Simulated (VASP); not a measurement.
# Ga15SbAs16 (a cell with a defect) in VASP: single point with PBEsol

Aim: the single point of Ga15SbAs16 (a cell with a defect) with PBEsol.

Program: VASP 6.6.1. These are calculated values, not measurements. Logs are shortened: lines on timing, memory, paths and dates and some standing lists are left out, and cuts for length are marked.

### 1 The cell of the first run

The cell holds a defect, 64 atoms: a = 11.320 Å, b = 11.320 Å, c = 11.320 Å, α = 90.00°, β = 90.00°, γ = 90.00°.

### 2 Single point, PBEsol

The input, INCAR:

```
PREC     = Accurate       # precision mode
ENCUT    = 400            # plane-wave cutoff, eV
EDIFF    = 1E-6           # SCF threshold, eV
ISMEAR   = -1             # smearing method
SIGMA    = 0.05           # smearing width, eV
LREAL    = Auto         
LASPH    = True           # aspherical terms in the spheres
NELM     = 120            # most SCF steps
ALGO     = Normal         # electronic algorithm
ISIF     = 2              # what is computed and relaxed
LWAVE    = False          # write WAVECAR
LCHARG   = False          # write CHGCAR
GGA      = PS             # functional
NBANDS   = 318            # bands
ISYM     = 0            
GGA_COMPAT= False
```

The input, KPOINTS:

```
Automatic mesh
0
Gamma
  1 1 1
  0.25 0.25 0.25
```

The input, POSCAR:

```
Ga15SbAs16
1.0
   11.3200000000      0.0000000000      0.0000000000
    0.0000000000     11.3200000000      0.0000000000
    0.0000000000      0.0000000000     11.3200000000
Ga Sb As
30 2 32
Direct
    0.9996010000      0.0000270000      0.0065360000
    0.9979770000      0.9983060000      0.5034330000
    0.9891820000      0.5088100000      0.0007940000
    0.0012600000      0.5031030000      0.5030560000
    0.5084520000      0.9895170000      0.0007920000
    0.5027610000      0.0016230000      0.5030550000
    0.4972930000      0.4976350000      0.0003460000
    0.2501750000      0.2505320000      0.5097390000
    0.2495490000      0.7540600000      0.0037620000
    0.2451790000      0.7548480000      0.4977550000
    0.7536970000      0.2499170000      0.0038210000
    0.7544960000      0.2455030000      0.4977500000
    0.7467260000      0.7470830000      0.9963780000
    0.7462890000      0.7466580000      0.4995460000
    0.2552000000      0.9999670000      0.2619690000
    0.2535860000      0.9991970000      0.7499250000
    0.2457770000      0.5009750000      0.2444740000
    0.2470260000      0.5134920000      0.7562720000
    0.7531210000      0.0000080000      0.2508410000
    0.7537250000      0.0015090000      0.7523030000
    0.7573550000      0.5049560000      0.2454730000
    0.7474400000      0.4992580000      0.7454850000
    0.9995450000      0.2556030000      0.2619870000
    0.9988530000      0.2539750000      0.7499720000
    0.9996080000      0.7534890000      0.2509050000
    0.0011490000      0.7541710000      0.7522930000
    0.5005570000      0.2462420000      0.2444850000
    0.5131130000      0.2474100000      0.7563120000
    0.5045780000      0.7578350000      0.2454420000
    0.4989450000      0.7477110000      0.7454270000
    0.4735930000      0.4740380000      0.4798940000
    0.2299570000      0.2302910000      0.9774430000
    0.1159710000      0.1163980000      0.1498120000
    0.1232510000      0.1236470000      0.6295560000
    0.1207170000      0.6283090000      0.1234920000
    0.1260140000      0.6310550000      0.6251190000
    0.6278560000      0.1211180000      0.1235130000
    0.6306690000      0.1264120000      0.6251240000
    0.6235290000      0.6239240000      0.1246960000
    0.6155560000      0.6157570000      0.6162700000
    0.3683120000      0.3687600000      0.1197800000
    0.3614230000      0.3617780000      0.6604000000
    0.3752370000      0.8799780000      0.1270100000
    0.3750370000      0.8741500000      0.6220770000
    0.8795750000      0.3756810000      0.1270290000
    0.8738090000      0.3753600000      0.6220530000
    0.8713830000      0.8717280000      0.1238420000
    0.8721670000      0.8725720000      0.6260320000
    0.3788760000      0.1306230000      0.3816690000
    0.4003590000      0.1088700000      0.8665510000
    0.3645650000      0.6447680000      0.3585600000
    0.3769120000      0.6305790000      0.8798270000
    0.8776400000      0.1231000000      0.3775500000
    0.8788830000      0.1268550000      0.8781970000
    0.8771130000      0.6270080000      0.3762790000
    0.8705650000      0.6283780000      0.8698890000
    0.1302440000      0.3792170000      0.3816780000
    0.1085810000      0.4007030000      0.8666030000
    0.1227810000      0.8779870000      0.3775340000
    0.1264530000      0.8793110000      0.8782270000
    0.6443140000      0.3649740000      0.3586780000
    0.6302430000      0.3772500000      0.8798450000
    0.6266910000      0.8775220000      0.3762520000
    0.6279770000      0.8708670000      0.8698640000
```

Potentials or basis: VASP PAW PBE potentials, release 64 (Ga_d, Sb, As).

Command:

```console
> cat potpaw_PBE.64/Ga_d/POTCAR potpaw_PBE.64/Sb/POTCAR potpaw_PBE.64/As/POTCAR > POTCAR
> mpirun -np 1 vasp_std > vasp.out
```

OUTCAR:

```text
PREC = Accurate
   ENCUT = 400
   EDIFF = 1E-6
   ISMEAR = -1
   LREAL = Auto
   LASPH = True
   NELM = 120
   ISIF = 2
   GGA = PS
   ISYM = 0

 ion  position               nearest neighbor table
   1  1.000  0.000  0.007-  47 2.45  60 2.46  54 2.46  33 2.47
   2  0.998  0.998  0.503-  53 2.43  59 2.43  48 2.45  34 2.46
   3  0.989  0.509  0.001-  58 2.37  56 2.41  45 2.42  35 2.44
   4  0.001  0.503  0.503-  57 2.45  46 2.45  36 2.45  55 2.45
   5  0.508  0.990  0.001-  50 2.37  64 2.41  43 2.42  37 2.44
   6  0.503  0.002  0.503-  49 2.45  44 2.45  38 2.45  63 2.45
[... 56 lines left out ...]
  63  0.627  0.878  0.376-  29 2.44  14 2.44  19 2.45   6 2.45
  64  0.628  0.871  0.870-  13 2.41   5 2.41  20 2.45  30 2.46

IMPORTANT INFORMATION: All symmetrisations will be switched off!
NOSYMM: (Re-)initialisation of all symmetry stuff for point group C_1.

----------------------------------------------------------------------------------------

                                     Primitive cell

  volume of cell :    1450.5720

  direct lattice vectors                    reciprocal lattice vectors
    11.320000000  0.000000000  0.000000000     0.088339223  0.000000000  0.000000000
     0.000000000 11.320000000  0.000000000     0.000000000  0.088339223  0.000000000
     0.000000000  0.000000000 11.320000000     0.000000000  0.000000000  0.088339223

  length of vectors
    11.320000000 11.320000000 11.320000000     0.088339223  0.088339223  0.088339223

  position of ions in fractional coordinates (direct lattice)
     0.999601000  0.000027000  0.006536000
     0.997977000  0.998306000  0.503433000
     0.989182000  0.508810000  0.000794000
     0.001260000  0.503103000  0.503056000
     0.508452000  0.989517000  0.000792000
     0.502761000  0.001623000  0.503055000
[... 56 lines left out ...]
     0.626691000  0.877522000  0.376252000
     0.627977000  0.870867000  0.869864000

  ion indices of the primitive-cell ions
   primitive index   ion index
                 1           1
                 2           2
                 3           3
                 4           4
                 5           5
                 6           6
[... 56 lines left out ...]
                63          63
                64          64

----------------------------------------------------------------------------------------

 KPOINTS: Automatic mesh

Automatic generation of k-mesh.
 Grid dimensions read from file:
 generate k-points for:    1    1    1

 Generating k-lattice:

  Cartesian coordinates                     Fractional coordinates (reciprocal lattice)
     0.088339223  0.000000000  0.000000000     1.000000000  0.000000000  0.000000000
     0.000000000  0.088339223  0.000000000     0.000000000  1.000000000  0.000000000
     0.000000000  0.000000000  0.088339223     0.000000000  0.000000000  1.000000000

  Length of vectors
     0.088339223  0.088339223  0.088339223

  Shift w.r.t. Gamma in fractional coordinates (k-lattice)
     0.250000000  0.250000000  0.250000000

 Subroutine IBZKPT returns following result:
 ===========================================

 Found      4 irreducible k-points:

 Following reciprocal coordinates:
            Coordinates               Weight
  0.250000  0.250000  0.250000      2.000000
 -0.250000  0.250000  0.250000      2.000000
 -0.250000 -0.250000  0.250000      2.000000
  0.250000 -0.250000  0.250000      2.000000
   k-points           NKPTS =      4   k-points in BZ     NKDIM =      4   number of bands    NBANDS=    318
   number of dos      NEDOS =    301   number of ions     NIONS =     64
   total plane-waves  NPLWV = 512000
   dimension x,y,z NGX =    80 NGY =   80 NGZ =   80
   dimension x,y,z NGXF=   160 NGYF=  160 NGZF=  160
   ions per type =              30   2  32
   NGX,Y,Z   is equivalent  to a cutoff of  11.75, 11.75, 11.75 a.u.
   NGXF,Y,Z  is equivalent  to a cutoff of  23.50, 23.50, 23.50 a.u.
 SYSTEM =  unknown system
   PREC   = accura    normal or accurate (medium, high low for compatibility)
   ISTART =      0    job   : 0-new  1-cont  2-samecut
   ICHARG =      2    charge: 1-file 2-atom 10-const
   ISPIN  =      1    spin polarized calculation?
   LNONCOLLINEAR =      F non collinear calculations
   LSORBIT =      F    spin-orbit coupling
   LASPH  =      T    aspherical Exc in radial PAW
   ENCUT  =  400.0 eV  29.40 Ry    5.42 a.u.  18.46 18.46 18.46*2*pi/ulx,y,z
   NELM   =    120;   NELMIN=  2; NELMDL= -5     # of ELM steps
   EDIFF  = 0.1E-05   stopping-criterion for ELM
   LREAL  =      T    real-space projection
   EDIFFG = 0.1E-04   stopping-criterion for IOM
   NSW    =      0    number of steps for IOM
   IBRION =     -1    ionic relax: 0-MD 1-quasi-New 2-CG
   NFREE  =      0    steps in history (QN), initial steepest desc. (CG)
   ISIF   =      2    stress and relaxation
   ISYM   =      0    0-nonsym 1-usesym 2-fastsym
   POTIM  = 0.5000    time-step for ionic-motion
   TEBEG  =    0.0;   TEEND  =   0.0 temperature during run
   PSTRESS=    0.0 pullay stress
   NELECT =     560.0000    total number of electrons
   NUPDOWN=      -1.0000    fix difference up-down
   EMIN   =  10.00;   EMAX   =-10.00  energy-range for DOS
   EFERMI =   0.00;   METHOD = LEGACY
   ISMEAR =    -1;   SIGMA  =   0.05  broadening in eV -4-tet -1-fermi 0-gaus
   EFERMI_NEDOS =   21; number of points for ismear=-14 and -15
   IALGO  =     38    algorithm
   IMIX   =      4    mixing-type and parameters
     AMIX     =   0.40;   BMIX     =  1.00
     AMIX_MAG =   1.60;   BMIX_MAG =  1.00
  volume/ion in A,a.u.               =      22.67       152.95
  Fermi-wavevector in a.u.,A,eV,Ry     =   1.192041  2.252630 19.333348  1.420961
  Thomas-Fermi vector in A             =   2.328088
   LORBIT       =      0    0 simple, 1 ext, 2 COOP (PROOUT), +10 PAW based schemes
   GGA     = PS    functional components
   LHFCALC =     F    Hartree Fock is set to
   AEXX    =    0.0000 exact exchange contribution
   IVDW    =     0    specifies the selected vdW correction
   LEPSILON=     F    determine dielectric tensor
   LRPA    =     F    only Hartree local field effects (RPA)
 non-spin polarized calculation
  energy-cutoff  :      400.00
  volume of cell :     1450.57
 maximum number of plane-waves:     26373
 NGX is ok and might be reduce to    80
   NGX = 37   NGY = 37   NGZ = 37

 number of electron     560.0000012 magnetization

 Free energy of the ion-electron system (eV)
  ---------------------------------------------------
  ext. energy  EPLUGINS =         0.00000000
  ---------------------------------------------------
  free energy    TOTEN  =      -288.09847108 eV

  energy without entropy =     -288.03105638  energy(sigma->0) =     -288.06476373

 E-fermi :   4.8576     XC(G=0):  -9.8009

 val. band max:        4.7937834215   @ k =  -0.2500   0.2500   0.2500
 cond. band min:       4.9274305796   @ k =  -0.2500   0.2500   0.2500
 fundamental gap:      0.1336471581
 Fermi energy:         4.8576307303

 k-point     1 :       0.2500    0.2500    0.2500
  band No.  band energies     occupation
      1     -10.9115      2.00000
      2     -10.9078      2.00000
      3     -10.9032      2.00000
      4     -10.8992      2.00000
      5     -10.8936      2.00000
      6     -10.8928      2.00000
[... 284 lines left out ...]
    291       6.0045      0.00000
    292       6.0716      0.00000

 k-point     2 :      -0.2500    0.2500    0.2500
  band No.  band energies     occupation
      1     -10.9113      2.00000
      2     -10.9078      2.00000
      3     -10.9033      2.00000
      4     -10.8991      2.00000
      5     -10.8939      2.00000
      6     -10.8918      2.00000
[... 284 lines left out ...]
    291       6.0055      0.00000
    292       6.0707      0.00000

 k-point     3 :      -0.2500   -0.2500    0.2500
  band No.  band energies     occupation
      1     -10.9113      2.00000
      2     -10.9073      2.00000
      3     -10.9043      2.00000
      4     -10.8994      2.00000
      5     -10.8928      2.00000
      6     -10.8927      2.00000
[... 284 lines left out ...]
    291       6.0371      0.00000
    292       6.1015      0.00000

 k-point     4 :       0.2500   -0.2500    0.2500
  band No.  band energies     occupation
      1     -10.9113      2.00000
      2     -10.9078      2.00000
      3     -10.9033      2.00000
      4     -10.8991      2.00000
      5     -10.8939      2.00000
      6     -10.8918      2.00000
[... 284 lines left out ...]
    291       6.0057      0.00000
    292       6.0708      0.00000
 [bands above 292 left out]

------------------------ aborting loop because EDIFF is reached ----------------------------------------

  FORCE on cell =-STRESS in cart. coord.  units (eV):
  Direction    XX          YY          ZZ          XY          YZ          ZX
  --------------------------------------------------------------------------------------
  -------------------------------------------------------------------------------------
  Total       14.3375211     14.3391114     14.2799935     -7.6677184     -7.6789425     -7.6760345
  in kB       15.8359956     15.8377521     15.7724556     -8.4691038     -8.4815010     -8.4782890
  external PRESSURE =      15.8154011 kB  Pullay stress =       0.0000000 kB

 VOLUME and BASIS-vectors are now :
 -----------------------------------------------------------------------------
  energy-cutoff  :      400.00
  volume of cell :     1450.57
      direct lattice vectors                 reciprocal lattice vectors
    11.320000000  0.000000000  0.000000000     0.088339223  0.000000000  0.000000000
     0.000000000 11.320000000  0.000000000     0.000000000  0.088339223  0.000000000
     0.000000000  0.000000000 11.320000000     0.000000000  0.000000000  0.088339223

 POSITION                                       TOTAL-FORCE (eV/Angst)
 -----------------------------------------------------------------------------------
     11.31548      0.00031      0.07399        -0.022986     -0.021843      0.061451
     11.29710     11.30082      5.69886         0.048185      0.049499      0.099181
     11.19754      5.75973      0.00899         0.038714      0.102416      0.131142
      0.01426      5.69513      5.69459        -0.008704     -0.002501      0.004791
      5.75568     11.20133      0.00897         0.100003      0.039428      0.130793
      5.69125      0.01837      5.69458        -0.003797     -0.007320      0.004844
[... 56 lines left out ...]
      7.09414      9.93355      4.25917         0.005845      0.026395      0.004307
      7.10870      9.85821      9.84686        -0.029890     -0.071772     -0.061468
 -----------------------------------------------------------------------------------
    total drift:                                0.025932     -0.000075     -0.043780

  FREE ENERGIE OF THE ION-ELECTRON SYSTEM (eV)
  ---------------------------------------------------
  free  energy   TOTEN  =      -288.0984710758 eV

  energy  without entropy=     -288.0310563812  energy(sigma->0) =     -288.06476373
```

Run time: 1.7 h. Hardware: 1 thread of Intel Xeon 8259CL, shared host; peak memory 1.5 GiB.

What came out:

* Free energy: -288.0985 eV
* Pressure: 1.6 GPa
* Largest force: 0.429 eV/Å
* Band gap on the k mesh: 0.13 eV

Forces in eV/Å, atoms in the order of the input:
```
Ga  -0.023 -0.022  0.061
Ga   0.048  0.049  0.099
Ga   0.039  0.102  0.131
Ga  -0.009 -0.003  0.005
Ga   0.100  0.039  0.131
Ga  -0.004 -0.007  0.005
Ga  -0.007 -0.006  0.023
Ga  -0.005 -0.005  0.080
Ga   0.009 -0.009  0.008
Ga   0.124  0.000  0.102
Ga  -0.011  0.008  0.008
Ga  -0.001  0.125  0.101
Ga   0.047  0.047  0.085
Ga  -0.013 -0.013  0.036
Ga   0.077  0.024  0.000
Ga   0.089 -0.015 -0.017
Ga   0.039  0.072  0.002
Ga   0.106  0.091 -0.018
Ga  -0.003  0.008  0.004
Ga   0.011  0.007 -0.010
Ga   0.011  0.055 -0.004
Ga  -0.005  0.036 -0.003
Ga   0.022  0.078  0.000
Ga  -0.017  0.090 -0.018
Ga   0.006 -0.004  0.004
Ga   0.006  0.009 -0.010
Ga   0.071  0.040  0.002
Ga   0.091  0.105 -0.019
Ga   0.055  0.010 -0.005
Ga   0.037 -0.009 -0.005
Sb   0.194  0.192  0.261
Sb   0.262  0.263  0.215
As  -0.174 -0.175 -0.080
As  -0.015 -0.017 -0.021
As  -0.019 -0.017 -0.031
As  -0.060 -0.034 -0.038
As  -0.015 -0.019 -0.035
As  -0.033 -0.063 -0.039
As  -0.034 -0.030 -0.006
As   0.035  0.044  0.052
As   0.049  0.036  0.032
As  -0.197 -0.197 -0.084
As  -0.041 -0.033 -0.032
As  -0.039  0.011 -0.011
As  -0.034 -0.044 -0.027
As   0.013 -0.036 -0.005
As   0.001  0.001 -0.026
As  -0.020 -0.021  0.000
As  -0.001  0.007  0.013
As  -0.124 -0.223 -0.155
As  -0.208 -0.073 -0.166
As  -0.028  0.008 -0.003
As  -0.029 -0.066 -0.096
As   0.018  0.016  0.018
As   0.029  0.012  0.000
As  -0.076 -0.032 -0.068
As   0.011 -0.002  0.012
As  -0.224 -0.123 -0.155
As  -0.067 -0.025 -0.093
As   0.019  0.017  0.018
As  -0.068 -0.209 -0.169
As   0.009 -0.025 -0.002
As   0.006  0.026  0.004
As  -0.030 -0.072 -0.061
```

Caveat: semilocal functionals underestimate gaps, and a narrow one can read as zero; the PAW data sets were made with another functional, which shifts forces and pressure a little; spin-orbit coupling is left out, which moves the levels of the heavy elements.
